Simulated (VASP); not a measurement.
Write the native input for VASP 6.6.1 that does the following.

```yaml
Task: single point
Functional: PBE
Potentials_or_basis: VASP PAW PBE potentials, release 64 (I, Ag)
Cutoff: 500 eV
k_mesh: 7 × 7 × 7
Occupations: fermi-dirac, width 0.05 eV
Spin: no spin polarisation
Dipole_correction: no
Further_INCAR_settings: ALGO = Normal; EDIFF = 1e-06; NBANDS = 16
```

The structure of AgI lies in POSCAR:

```
AgI
1.0
    0.0000000000      3.1704304409      3.1704304409
    3.1704304409      0.0000000000      3.1704304409
    3.1704304409      3.1704304409      0.0000000000
I Ag
1 1
Direct
    0.7500000000      0.7500000000      0.7500000000
    0.0000000000      0.0000000000      0.0000000000
```

This cell differs from its parent crystal: volume scaled by 0.94.

These files were run (other wordings do the same):

INCAR

```
SYSTEM = AgI
PREC = Accurate
ENCUT = 500
EDIFF = 1E-6
ISMEAR = -1
SIGMA = 0.05
LREAL = .FALSE.
LASPH = .TRUE.
NELM = 120
ALGO = Normal
ISIF = 2
LWAVE = .FALSE.
LCHARG = .FALSE.
GGA = PE
NBANDS = 16
GGA_COMPAT = .FALSE.
```

KPOINTS

```
regular mesh
0
G
  7 7 7
  0 0 0
```

Potentials or basis: VASP PAW PBE potentials, release 64 (I, Ag).

Run with:

```console
$ cat potpaw_PBE.64/I/POTCAR potpaw_PBE.64/Ag/POTCAR > POTCAR
$ mpirun -np 1 vasp_std > vasp.out
```

Results of the run:

```json
{
  "Pressure": "4.9 GPa",
  "Band gap on the k mesh": "1.34 eV, direct"
}
```

Caveat: spin-orbit coupling is left out, which moves the levels of the heavy elements.

It took 29 s on 1 thread of Intel Xeon 8259CL (shared host), peak memory 0.21 GiB.
